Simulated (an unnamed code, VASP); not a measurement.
**Two plane-wave programs on Ni**

```xyz
1
Lattice="0.0000 1.7284 1.7284 1.7284 0.0000 1.7284 1.7284 1.7284 0.0000" Properties=species:S:1:pos:R:3 pbc="T T T"
Ni    0.0000    0.0000    0.0000
```

Alike in both runs: functional PBEsol; k mesh 28 × 28 × 28; occupations gaussian, width 0.1 eV; no spin polarisation.

The unnamed code relaxed the structure, and its values are those at the end. VASP's run is a single point on that final structure, the one shown.

|  | VASP | unnamed code |
| --- | --- | --- |
| version | VASP 6.6.1 | unnamed code |
| potentials or method | VASP PAW PBE potentials, release 64 (Ni), cutoff 520 eV | scalar-relativistic, plane waves, PAW |
| valence electrons in the cell | 10 | 18 |

```tsv
	VASP	unnamed code	unnamed code less VASP
gap on the k mesh at the Fermi level (eV)	none	none	-
pressure (GPa)	0.0	0.0	+0.01
```

VASP's potentials were made for PBE, not for PBEsol. A gap of «none» marks a metal or a gap that the smearing closes. The functional is the same, so the differences come from potentials, cutoffs and numerics. VASP's potentials hold 10 valence electrons a cell and the unnamed code's 18, so a difference there can come from the potentials and not from the codes.
